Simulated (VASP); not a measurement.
# LuF (Pm-3m) in VASP: single point with r2SCAN

Aim: the single point of LuF with r2SCAN.

Program: VASP 6.6.1. These are calculated values, not measurements. Logs are shortened: lines on timing, memory, paths and dates and some standing lists are left out, and cuts for length are marked.

## Step 1: The cell of the first run

It takes space group Pm-3m (No. 221, cubic). Conventional cell: a = 3.225 Å, b = 3.225 Å, c = 3.225 Å, α = 90.00°, β = 90.00°, γ = 90.00°. Within 3.7 Å of F (site symmetry m-3m) lie 8 Lu at 2.79 Å and 6 F at 3.23 Å. Lu (site symmetry m-3m) has 8 F at 2.79 Å and 6 Lu at 3.23 Å within 3.7 Å.

## Step 2: Single point, r2SCAN

Contents of POSCAR:

```
LuF
1.0
    3.2251660000      0.0000000000      0.0000000000
    0.0000000000      3.2251660000      0.0000000000
    0.0000000000      0.0000000000      3.2251660000
F Lu
1 1
Direct
    0.0000000000      0.0000000000      0.0000000000
    0.5000000000      0.5000000000      0.5000000000
```

Contents of INCAR.step1:

```
SYSTEM = LuF
  PREC = Accurate
  ENCUT = 660
  ISMEAR = -1
  SIGMA = 0.1
  LREAL = .FALSE.
  LASPH = .TRUE.
  NELM = 120
  NBANDS = 23
  GGA = PE
  ALGO = Normal
  EDIFF = 1E-5
  LWAVE = .TRUE.
  LCHARG = .FALSE.
  GGA_COMPAT = .FALSE.
```

Contents of INCAR.step2:

```
SYSTEM = LuF
  PREC = Accurate
  ENCUT = 660
  EDIFF = 1E-6
  ISMEAR = -1
  SIGMA = 0.1
  LREAL = .FALSE.
  LASPH = .TRUE.
  NELM = 120
  ALGO = Normal
  ISIF = 2
  LWAVE = .FALSE.
  LCHARG = .FALSE.
  METAGGA = R2SCAN
  LMIXTAU = .TRUE.
  NBANDS = 23
  ISTART = 1
  GGA_COMPAT = .FALSE.
```

Contents of KPOINTS:

```
Automatic mesh
0
G
  10 10 10
  0 0 0
```

Potentials or basis: VASP PAW PBE potentials, release 64 (F, Lu).

Run with:

```
cat potpaw_PBE.64/F/POTCAR potpaw_PBE.64/Lu/POTCAR > POTCAR
cp INCAR.step1 INCAR
mpirun -np 1 vasp_std > vasp.out
cp INCAR.step2 INCAR
mpirun -np 1 vasp_std > vasp.out
```

OUTCAR:

```text
SYSTEM = LuF
   PREC = Accurate
   ENCUT = 660
   EDIFF = 1E-6
   ISMEAR = -1
   LREAL = .FALSE.
   LASPH = .TRUE.
   NELM = 120
   ISIF = 2
   METAGGA = R2SCAN
   ISTART = 1

 ion  position               nearest neighbor table
   1  0.000  0.000  0.000-   2 2.79   2 2.79   2 2.79   2 2.79   2 2.79   2 2.79   2 2.79   2 2.79

   2  0.500  0.500  0.500-   1 2.79   1 2.79   1 2.79   1 2.79   1 2.79   1 2.79   1 2.79   1 2.79

  LATTYP: Found a simple cubic cell.
 ALAT       =     3.2251660000

  Lattice vectors:

 A1 = (   3.2251660000,   0.0000000000,   0.0000000000)
 A2 = (   0.0000000000,   3.2251660000,   0.0000000000)
 A3 = (   0.0000000000,   0.0000000000,   3.2251660000)

Analysis of symmetry for initial positions (statically):
=====================================================================
 Subroutine PRICEL returns:
 Original cell was already a primitive cell.

 Routine SETGRP: Setting up the symmetry group for a
 simple cubic supercell.

 Subroutine GETGRP returns: Found 48 space group operations
 (whereof 48 operations were pure point group operations)
 out of a pool of 48 trial point group operations.

The static configuration has the point symmetry O_h .

Analysis of symmetry for dynamics (positions and initial velocities):
=====================================================================
 Subroutine PRICEL returns:
 Original cell was already a primitive cell.

 Routine SETGRP: Setting up the symmetry group for a
 simple cubic supercell.

 Subroutine GETGRP returns: Found 48 space group operations
 (whereof 48 operations were pure point group operations)
 out of a pool of 48 trial point group operations.

The dynamic configuration has the point symmetry O_h .

 Subroutine INISYM returns: Found 48 space group operations
 (whereof 48 operations are pure point group operations),
 and found     1 'primitive' translations

----------------------------------------------------------------------------------------

                                     Primitive cell

  volume of cell :      33.5472

  direct lattice vectors                    reciprocal lattice vectors
     3.225166000  0.000000000  0.000000000     0.310061560  0.000000000  0.000000000
     0.000000000  3.225166000  0.000000000     0.000000000  0.310061560  0.000000000
     0.000000000  0.000000000  3.225166000     0.000000000  0.000000000  0.310061560

  length of vectors
     3.225166000  3.225166000  3.225166000     0.310061560  0.310061560  0.310061560

  position of ions in fractional coordinates (direct lattice)
     0.000000000  0.000000000  0.000000000
     0.500000000  0.500000000  0.500000000

  ion indices of the primitive-cell ions
   primitive index   ion index
                 1           1
                 2           2

----------------------------------------------------------------------------------------

 KPOINTS: Automatic mesh

Automatic generation of k-mesh.
 Grid dimensions read from file:
 generate k-points for:   10   10   10

 Generating k-lattice:

  Cartesian coordinates                     Fractional coordinates (reciprocal lattice)
     0.031006156  0.000000000  0.000000000     0.100000000  0.000000000  0.000000000
     0.000000000  0.031006156  0.000000000     0.000000000  0.100000000  0.000000000
     0.000000000  0.000000000  0.031006156     0.000000000  0.000000000  0.100000000

  Length of vectors
     0.031006156  0.031006156  0.031006156

  Shift w.r.t. Gamma in fractional coordinates (k-lattice)
     0.000000000  0.000000000  0.000000000

 Subroutine IBZKPT returns following result:
 ===========================================

 Found     56 irreducible k-points:

 Following reciprocal coordinates:
            Coordinates               Weight
  0.000000  0.000000  0.000000      1.000000
  0.100000  0.000000  0.000000      6.000000
  0.200000  0.000000  0.000000      6.000000
  0.300000  0.000000  0.000000      6.000000
  0.400000  0.000000  0.000000      6.000000
  0.500000  0.000000  0.000000      3.000000
[... 16 lines left out ...]
  0.200000  0.100000  0.100000     24.000000
  0.300000  0.100000  0.100000     24.000000
 [... further k-points ...]
   k-points           NKPTS =     56   k-points in BZ     NKDIM =     56   number of bands    NBANDS=     23
   number of dos      NEDOS =    301   number of ions     NIONS =      2
   total plane-waves  NPLWV =  21952
   dimension x,y,z NGX =    28 NGY =   28 NGZ =   28
   dimension x,y,z NGXF=    56 NGYF=   56 NGZF=   56
   ions per type =               1   1
   NGX,Y,Z   is equivalent  to a cutoff of  14.43, 14.43, 14.43 a.u.
   NGXF,Y,Z  is equivalent  to a cutoff of  28.87, 28.87, 28.87 a.u.
 SYSTEM =  LuF
   PREC   = accura    normal or accurate (medium, high low for compatibility)
   ISTART =      1    job   : 0-new  1-cont  2-samecut
   ICHARG =      0    charge: 1-file 2-atom 10-const
   ISPIN  =      1    spin polarized calculation?
   LNONCOLLINEAR =      F non collinear calculations
   LSORBIT =      F    spin-orbit coupling
   LASPH  =      T    aspherical Exc in radial PAW
   ENCUT  =  660.0 eV  48.51 Ry    6.96 a.u.   6.76  6.76  6.76*2*pi/ulx,y,z
   NELM   =    120;   NELMIN=  2; NELMDL=  0     # of ELM steps
   EDIFF  = 0.1E-05   stopping-criterion for ELM
   LREAL  =      F    real-space projection
   EDIFFG = 0.1E-04   stopping-criterion for IOM
   NSW    =      0    number of steps for IOM
   IBRION =     -1    ionic relax: 0-MD 1-quasi-New 2-CG
   NFREE  =      0    steps in history (QN), initial steepest desc. (CG)
   ISIF   =      2    stress and relaxation
   ISYM   =      2    0-nonsym 1-usesym 2-fastsym
   POTIM  = 0.5000    time-step for ionic-motion
   TEBEG  =    0.0;   TEEND  =   0.0 temperature during run
   PSTRESS=    0.0 pullay stress
   NELECT =      32.0000    total number of electrons
   NUPDOWN=      -1.0000    fix difference up-down
   EMIN   =  10.00;   EMAX   =-10.00  energy-range for DOS
   EFERMI =   0.00;   METHOD = LEGACY
   ISMEAR =    -1;   SIGMA  =   0.10  broadening in eV -4-tet -1-fermi 0-gaus
   EFERMI_NEDOS =   21; number of points for ismear=-14 and -15
   IALGO  =     38    algorithm
   IMIX   =      4    mixing-type and parameters
     AMIX     =   0.40;   BMIX     =  1.00
     AMIX_MAG =   1.60;   BMIX_MAG =  1.00
  volume/ion in A,a.u.               =      16.77       113.19
  Fermi-wavevector in a.u.,A,eV,Ry     =   1.611534  3.045357 35.334890  2.597041
  Thomas-Fermi vector in A             =   2.706909
   LORBIT       =      0    0 simple, 1 ext, 2 COOP (PROOUT), +10 PAW based schemes
   METAGGA = R2SCAN    functional components
   LHFCALC =     F    Hartree Fock is set to
   AEXX    =    0.0000 exact exchange contribution
   IVDW    =     0    specifies the selected vdW correction
   LEPSILON=     F    determine dielectric tensor
   LRPA    =     F    only Hartree local field effects (RPA)
 non-spin polarized calculation
  energy-cutoff  :      660.00
  volume of cell :       33.55
 maximum number of plane-waves:      1328
 NGX is ok and might be reduce to    28

 number of electron      32.0000011 magnetization

 Free energy of the ion-electron system (eV)
  ---------------------------------------------------
  ext. energy  EPLUGINS =         0.00000000
  ---------------------------------------------------
  free energy    TOTEN  =       -44.00995256 eV

  energy without entropy =      -43.97289373  energy(sigma->0) =      -43.99142315

 E-fermi :   4.1918     XC(G=0): -11.8610

 val. band max:        4.1507432696   @ k =   0.5000   0.5000   0.0000
 cond. band min:       4.2075088382   @ k =   0.3000   0.2000   0.0000
 fundamental gap:      0.0567655685
 Fermi energy:         4.1917950332

 k-point     1 :       0.0000    0.0000    0.0000
  band No.  band energies     occupation
      1     -54.6764      2.00000
      2     -24.4876      2.00000
      3     -24.4876      2.00000
      4     -24.4876      2.00000
      5     -23.1141      2.00000
      6      -3.2006      2.00000
[... 15 lines left out ...]
     22      17.8211      0.00000
     23      17.8211      0.00000

 k-point     2 :       0.1000    0.0000    0.0000
  band No.  band energies     occupation
      1     -54.6738      2.00000
      2     -24.5705      2.00000
      3     -24.4831      2.00000
      4     -24.4831      2.00000
      5     -23.0684      2.00000
      6      -3.4229      2.00000
[... 15 lines left out ...]
     22      16.9843      0.00000
     23      17.9352      0.00000

 k-point     3 :       0.2000    0.0000    0.0000
  band No.  band energies     occupation
      1     -54.6670      2.00000
      2     -24.7675      2.00000
      3     -24.4712      2.00000
      4     -24.4712      2.00000
      5     -22.9667      2.00000
      6      -3.9097      2.00000
[... 15 lines left out ...]
     22      15.5090      0.00000
     23      16.8120      0.00000

 k-point     4 :       0.3000    0.0000    0.0000
  band No.  band energies     occupation
      1     -54.6585      2.00000
      2     -24.9848      2.00000
      3     -24.4565      2.00000
      4     -24.4565      2.00000
      5     -22.8636      2.00000
      6      -4.3995      2.00000
[... 15 lines left out ...]
     22      14.0185      0.00000
     23      15.3366      0.00000

 k-point     5 :       0.4000    0.0000    0.0000
  band No.  band energies     occupation
      1     -54.6516      2.00000
      2     -25.1463      2.00000
      3     -24.4446      2.00000
      4     -24.4446      2.00000
      5     -22.7917      2.00000
      6      -4.7411      2.00000
[... 434 lines left out ...]
 k-point    22 :       0.1000    0.1000    0.1000
  band No.  band energies     occupation
      1     -54.6686      2.00000
      2     -24.6050      2.00000
      3     -24.5300      2.00000
      4     -24.5300      2.00000
      5     -23.0001      2.00000
      6      -3.5759      2.00000
[... 15 lines left out ...]
     22      17.1199      0.00000
     23      17.2922      0.00000

 k-point    23 :       0.2000    0.1000    0.1000
  band No.  band energies     occupation
      1     -54.6618      2.00000
      2     -24.7543      2.00000
      3     -24.5405      2.00000
      4     -24.5176      2.00000
      5     -22.9308      2.00000
      6      -3.8884      2.00000
[... 15 lines left out ...]
     22      15.8991      0.00000
     23      17.1352      0.00000

 k-point    24 :       0.3000    0.1000    0.1000
  band No.  band energies     occupation
      1     -54.6533      2.00000
      2     -24.9547      2.00000
      3     -24.5184      2.00000
      4     -24.5023      2.00000
      5     -22.8608      2.00000
      6      -4.2912      2.00000
[... 15 lines left out ...]
     22      14.4423      0.00000
     23      16.0992      0.00000

 [... further k-points ...]
[... 5 lines left out ...]
  --------------------------------------------------------------------------------------
  -------------------------------------------------------------------------------------
  Total        0.0488020      0.0488020      0.0488020      0.0000000      0.0000000     -0.0000000
  in kB        2.3307300      2.3307300      2.3307300      0.0000000      0.0000000     -0.0000000
  external PRESSURE =       2.3307300 kB  Pullay stress =       0.0000000 kB

 VOLUME and BASIS-vectors are now :
 -----------------------------------------------------------------------------
  energy-cutoff  :      660.00
  volume of cell :       33.55
      direct lattice vectors                 reciprocal lattice vectors
     3.225166000  0.000000000  0.000000000     0.310061560  0.000000000  0.000000000
     0.000000000  3.225166000  0.000000000     0.000000000  0.310061560  0.000000000
     0.000000000  0.000000000  3.225166000     0.000000000  0.000000000  0.310061560

 POSITION                                       TOTAL-FORCE (eV/Angst)
 -----------------------------------------------------------------------------------
      0.00000      0.00000      0.00000         0.000000      0.000000      0.000000
      1.61258      1.61258      1.61258         0.000000      0.000000      0.000000
 -----------------------------------------------------------------------------------
    total drift:                                0.000000      0.000000      0.000000

  FREE ENERGIE OF THE ION-ELECTRON SYSTEM (eV)
  ---------------------------------------------------
  free  energy   TOTEN  =       -44.0099525614 eV

  energy  without entropy=      -43.9728937291  energy(sigma->0) =      -43.99142315
```

Wall time 3.7 min (1 thread of Intel Xeon 8481C, shared host); peak memory 0.22 GiB.

What came out:

```
Free energy            : -44.0100 eV
Pressure               : 0.2 GPa
Band gap on the k mesh : zero (bands 16 and 17 overlap by 3.50 eV)
```

Caveat: the PAW data sets were made with another functional, which shifts forces and pressure a little; spin-orbit coupling is left out, which moves the levels of the heavy elements.

The gap in the log of VASP goes by the Fermi energy; the results here count the filled bands.